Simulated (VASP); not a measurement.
# Au in VASP: single point with PBE+D3(BJ)

Aim: the single point of Au with PBE+D3(BJ).

Everything below comes from runs of VASP 6.6.1. Logs are shortened: lines on timing, memory, paths and dates and some standing lists are left out, and cuts for length are marked.

## 1. The cell of the first run

The cell holds a slab with vacuum, 3 atoms: a = 2.894 Å, b = 2.894 Å, c = 36.638 Å, α = 90.00°, β = 90.00°, γ = 120.00°.

## 2. Single point, PBE+D3(BJ)

The input, INCAR:

```
SYSTEM = Au
PREC = Accurate ; ENCUT = 400
EDIFF = 1E-6 ; ISMEAR = 1
SIGMA = 0.1 ; LREAL = .False.
LASPH = .True. ; NELM = 120
ALGO = Normal ; ISIF = 2
LWAVE = .False. ; LCHARG = .False.
LDIPOL = .True. ; IDIPOL = 3
DIPOL = 0.5 0.5 0.366 ; GGA = PE
IVDW = 12 ; NBANDS = 24
GGA_COMPAT = .False. ; NELMDL = -8
```

The input, KPOINTS:

```
regular mesh
0
Gamma
  15 15 1
  0 0 0
```

The input, POSCAR:

```
Au
1.0
    2.8939869314      0.0000000000      0.0000000000
   -1.4469934657      2.5062662008      0.0000000000
    0.0000000000      0.0000000000     36.6380180325
Au
3
Direct
    0.0000000000      0.0000000000      0.3002345812
    0.6666666667      0.3333333333      0.3660235305
    0.3333333333      0.6666666667      0.4313350051
```

Potentials or basis: VASP PAW PBE potentials, release 64 (Au).

Run with:

```sh
cat potpaw_PBE.64/Au/POTCAR > POTCAR
mpirun -np 1 vasp_std > vasp.out
```

OUTCAR:

```text
SYSTEM = Au
   PREC = Accurate
   ENCUT = 400
   EDIFF = 1E-6
   ISMEAR = 1
   LREAL = .False.
   LASPH = .True.
   NELM = 120
   ISIF = 2
   GGA = PE
   IVDW = 12
   NELMDL = -8
 IVDW          = 12

 ion  position               nearest neighbor table
   1  0.000  0.000  0.300-   2 2.93   2 2.93   2 2.93
   2  0.667  0.333  0.366-   3 2.92   3 2.92   3 2.92   1 2.93   1 2.93   1 2.93
   3  0.333  0.667  0.431-   2 2.92   2 2.92   2 2.92

  LATTYP: Found a hexagonal cell.
 ALAT       =     2.8939869314
 C/A-ratio  =    12.6600495790

  Lattice vectors:

 A1 = (   2.8939869314,   0.0000000000,   0.0000000000)
 A2 = (  -1.4469934657,   2.5062662008,   0.0000000000)
 A3 = (   0.0000000000,   0.0000000000,  36.6380180325)

Analysis of symmetry for initial positions (statically):
=====================================================================
 Subroutine PRICEL returns:
 Original cell was already a primitive cell.

 Routine SETGRP: Setting up the symmetry group for a
 hexagonal supercell.

 Subroutine GETGRP returns: Found  6 space group operations
 (whereof  6 operations were pure point group operations)
 out of a pool of 24 trial point group operations.

The static configuration has the point symmetry C_3v.

Analysis of symmetry for dynamics (positions and initial velocities):
=====================================================================
 Subroutine PRICEL returns:
 Original cell was already a primitive cell.

 Routine SETGRP: Setting up the symmetry group for a
 hexagonal supercell.

 Subroutine GETGRP returns: Found  6 space group operations
 (whereof  6 operations were pure point group operations)
 out of a pool of 24 trial point group operations.

The dynamic configuration has the point symmetry C_3v.

 Subroutine INISYM returns: Found  6 space group operations
 (whereof  6 operations are pure point group operations),
 and found     1 'primitive' translations

----------------------------------------------------------------------------------------

                                     Primitive cell

  volume of cell :     265.7393

  direct lattice vectors                    reciprocal lattice vectors
     2.893986931  0.000000000  0.000000000     0.345544062  0.199499957  0.000000000
    -1.446993466  2.506266201  0.000000000     0.000000000  0.398999915  0.000000000
     0.000000000  0.000000000 36.638018032     0.000000000  0.000000000  0.027294053

  length of vectors
     2.893986931  2.893986931 36.638018032     0.398999915  0.398999915  0.027294053

  position of ions in fractional coordinates (direct lattice)
     0.000000000  0.000000000  0.300234581
     0.666666667  0.333333333  0.366023531
     0.333333333  0.666666667  0.431335005

  ion indices of the primitive-cell ions
   primitive index   ion index
                 1           1
                 2           2
                 3           3

----------------------------------------------------------------------------------------

 KPOINTS: regular mesh

Automatic generation of k-mesh.
 Grid dimensions read from file:
 generate k-points for:   15   15    1

 Generating k-lattice:

  Cartesian coordinates                     Fractional coordinates (reciprocal lattice)
     0.023036271  0.013299997  0.000000000     0.066666667  0.000000000  0.000000000
     0.000000000  0.026599994  0.000000000     0.000000000  0.066666667  0.000000000
     0.000000000  0.000000000  0.027294053     0.000000000  0.000000000  1.000000000

  Length of vectors
     0.026599994  0.026599994  0.027294053

  Shift w.r.t. Gamma in fractional coordinates (k-lattice)
     0.000000000  0.000000000  0.000000000

 Subroutine IBZKPT returns following result:
 ===========================================

 Found     27 irreducible k-points:

 Following reciprocal coordinates:
            Coordinates               Weight
  0.000000  0.000000  0.000000      1.000000
  0.066667 -0.000000  0.000000      6.000000
  0.133333  0.000000  0.000000      6.000000
  0.200000 -0.000000  0.000000      6.000000
  0.266667  0.000000  0.000000      6.000000
  0.333333 -0.000000  0.000000      6.000000
[... 16 lines left out ...]
  0.333333  0.200000  0.000000     12.000000
  0.400000  0.200000  0.000000      6.000000
 [... further k-points ...]
   k-points           NKPTS =     27   k-points in BZ     NKDIM =     27   number of bands    NBANDS=     24
   number of dos      NEDOS =    301   number of ions     NIONS =      3
   total plane-waves  NPLWV =  96000
   dimension x,y,z NGX =    20 NGY =   20 NGZ =  240
   dimension x,y,z NGXF=    40 NGYF=   40 NGZF=  480
   ions per type =               3
   NGX,Y,Z   is equivalent  to a cutoff of  11.49, 11.49, 10.89 a.u.
   NGXF,Y,Z  is equivalent  to a cutoff of  22.98, 22.98, 21.78 a.u.
 SYSTEM =  Au
   PREC   = accura    normal or accurate (medium, high low for compatibility)
   ISTART =      0    job   : 0-new  1-cont  2-samecut
   ICHARG =      2    charge: 1-file 2-atom 10-const
   ISPIN  =      1    spin polarized calculation?
   LNONCOLLINEAR =      F non collinear calculations
   LSORBIT =      F    spin-orbit coupling
   LASPH  =      T    aspherical Exc in radial PAW
   ENCUT  =  400.0 eV  29.40 Ry    5.42 a.u.   4.72  4.72 59.75*2*pi/ulx,y,z
   NELM   =    120;   NELMIN=  2; NELMDL= -8     # of ELM steps
   EDIFF  = 0.1E-05   stopping-criterion for ELM
   LREAL  =      F    real-space projection
   EDIFFG = 0.1E-04   stopping-criterion for IOM
   NSW    =      0    number of steps for IOM
   IBRION =     -1    ionic relax: 0-MD 1-quasi-New 2-CG
   NFREE  =      0    steps in history (QN), initial steepest desc. (CG)
   ISIF   =      2    stress and relaxation
   ISYM   =      2    0-nonsym 1-usesym 2-fastsym
   POTIM  = 0.5000    time-step for ionic-motion
   TEBEG  =    0.0;   TEEND  =   0.0 temperature during run
   PSTRESS=    0.0 pullay stress
   NELECT =      33.0000    total number of electrons
   NUPDOWN=      -1.0000    fix difference up-down
   EMIN   =  10.00;   EMAX   =-10.00  energy-range for DOS
   EFERMI =   0.00;   METHOD = LEGACY
   ISMEAR =     1;   SIGMA  =   0.10  broadening in eV -4-tet -1-fermi 0-gaus
   EFERMI_NEDOS =   21; number of points for ismear=-14 and -15
   IALGO  =     38    algorithm
   IMIX   =      4    mixing-type and parameters
     AMIX     =   0.40;   BMIX     =  1.00
     AMIX_MAG =   1.60;   BMIX_MAG =  1.00
  volume/ion in A,a.u.               =      88.58       597.77
  Fermi-wavevector in a.u.,A,eV,Ry     =   0.816760  1.543452  9.076395  0.667096
  Thomas-Fermi vector in A             =   1.927086
   LORBIT       =      0    0 simple, 1 ext, 2 COOP (PROOUT), +10 PAW based schemes
   GGA     = PE    functional components
   LHFCALC =     F    Hartree Fock is set to
   AEXX    =    0.0000 exact exchange contribution
   IVDW    =    12    specifies the selected vdW correction
   LEPSILON=     F    determine dielectric tensor
   LRPA    =     F    only Hartree local field effects (RPA)
 non-spin polarized calculation
 Methfessel and Paxton  Order N= 1 SIGMA  =   0.10
  energy-cutoff  :      400.00
  volume of cell :      265.74
 maximum number of plane-waves:      4883
 NGX is ok and might be reduce to    20

 dipolmoment           0.000000      0.000000      0.003879 electrons x Angstroem

 number of electron      32.9999997 magnetization

 dipolmoment           0.000000      0.000000     -0.000275 electrons x Angstroem

 Free energy of the ion-electron system (eV)
  ---------------------------------------------------
  ext. energy  EPLUGINS =         0.00000000
  ---------------------------------------------------
  free energy    TOTEN  =        -9.06952692 eV

  energy without entropy =       -9.06765127  energy(sigma->0) =       -9.06890170

 E-fermi :  -2.4088     XC(G=0):  -2.9440

 val. band max:       -2.4289320552   @ k =   0.1333   0.1333   0.0000
 cond. band min:      -2.3632419868   @ k =   0.2000   0.0667   0.0000
 fundamental gap:      0.0656900685
 Fermi energy:        -2.4088094177

 k-point     1 :       0.0000    0.0000    0.0000
  band No.  band energies     occupation
      1     -11.1714      2.00000
      2      -9.6762      2.00000
      3      -9.2461      2.00000
      4      -6.8566      2.00000
      5      -6.6824      2.00000
      6      -6.6824      2.00000
[... 16 lines left out ...]
     23       3.0875      0.00000
     24       3.3227      0.00000

 k-point     2 :       0.0667   -0.0000    0.0000
  band No.  band energies     occupation
      1     -11.0357      2.00000
      2      -9.5393      2.00000
      3      -9.1229      2.00000
      4      -6.8491      2.00000
      5      -6.7769      2.00000
      6      -6.6102      2.00000
[... 16 lines left out ...]
     23       3.1953      0.00000
     24       3.4230      0.00000

 k-point     3 :       0.1333    0.0000    0.0000
  band No.  band energies     occupation
      1     -10.6453      2.00000
      2      -9.1575      2.00000
      3      -8.7842      2.00000
      4      -7.0198      2.00000
      5      -6.8919      2.00000
      6      -6.7719      2.00000
[... 16 lines left out ...]
     23       3.5184      0.00000
     24       3.7251      0.00000
[... 514 lines left out ...]
 k-point    23 :       0.3333    0.2000    0.0000
  band No.  band energies     occupation
      1      -8.1645      2.00000
      2      -8.1387      2.00000
      3      -7.8794      2.00000
      4      -7.4174      2.00000
      5      -7.1752      2.00000
      6      -6.8265      2.00000
[... 16 lines left out ...]
     23       6.7213      0.00000
     24       7.0203      0.00000

 k-point    24 :       0.4000    0.2000    0.0000
  band No.  band energies     occupation
      1      -8.1661      2.00000
      2      -8.1527      2.00000
      3      -7.9067      2.00000
      4      -7.4555      2.00000
      5      -7.2024      2.00000
      6      -6.7362      2.00000
[... 16 lines left out ...]
     23       6.8771      0.00000
     24       7.1235      0.00000

 [... further k-points ...]

------------------------ aborting loop because EDIFF is reached ----------------------------------------

 vacuum level on the upper side and lower side of the slab       (xc-potential included)        -0.011        -0.005

 Edisp (eV)   -1.33735

 E8    (eV) :    -0.6284

  FORCE on cell =-STRESS in cart. coord.  units (eV):
  Direction    XX          YY          ZZ          XY          YZ          ZX
  --------------------------------------------------------------------------------------
  -------------------------------------------------------------------------------------
  Total      -2.32944    -2.32944    -0.01320     0.00000     0.00000     0.00000
  in kB     -14.04449   -14.04449    -0.07957     0.00000     0.00000     0.00000
  external pressure =       -9.39 kB  Pullay stress =        0.00 kB

 VOLUME and BASIS-vectors are now :
 -----------------------------------------------------------------------------
  energy-cutoff  :      400.00
  volume of cell :      265.74
      direct lattice vectors                 reciprocal lattice vectors
     2.893986931  0.000000000  0.000000000     0.345544062  0.199499957  0.000000000
    -1.446993466  2.506266201  0.000000000     0.000000000  0.398999915  0.000000000
     0.000000000  0.000000000 36.638018032     0.000000000  0.000000000  0.027294053

 POSITION                                       TOTAL-FORCE (eV/Angst)
 -----------------------------------------------------------------------------------
      0.00000      0.00000     11.00000        -0.000000     -0.000000      0.026304
      1.44699      0.83542     13.41038         0.000000      0.000000     -0.063115
     -0.00000      1.67084     15.80326        -0.000000      0.000000      0.036811
 -----------------------------------------------------------------------------------
    total drift:                               -0.000000      0.000000      0.000040

  FREE ENERGIE OF THE ION-ELECTRON SYSTEM (eV)
  ---------------------------------------------------
  free  energy   TOTEN  =       -10.4068719892 eV

  energy  without entropy=      -10.4049963387  energy(sigma->0) =      -10.40624677

 vacuum level on the upper side and lower side of the slab         2.764         2.771
```

It took 4.9 min on 1 thread of Intel Xeon (Emerald Rapids), shared host; peak memory 0.33 GiB.

Results:

```yaml
Free_energy: -10.4069 eV
Largest_force: 0.063 eV/Å
Band_gap_on_the_k_mesh: zero (an odd number of electrons rules out a gap without spin polarisation)
Dispersion_energy_per_atom: -0.446 eV
```

Forces in eV/Å, atoms in the order of the input:
```
Au   0.000  0.000  0.026
Au   0.000  0.000 -0.063
Au   0.000  0.000  0.037
```

Levels at points of the mesh, in eV from the Fermi level:
| k point | band 13 | band 14 | band 15 | band 16 | band 17 | band 18 | band 19 | band 20 | band 21 | band 22 |
| --- | --- | --- | --- | --- | --- | --- | --- | --- | --- | --- |
| (0.00, 0.00, 0.00) | -2.84 | -2.38 | -2.38 | -1.92 | -1.92 | -1.57 | 0.39 | 4.65 | 5.05 | 5.19 |

Caveat: spin-orbit coupling is left out, which moves the levels of the heavy elements.

The gap in the log of VASP goes by the Fermi energy; the results here count the filled bands.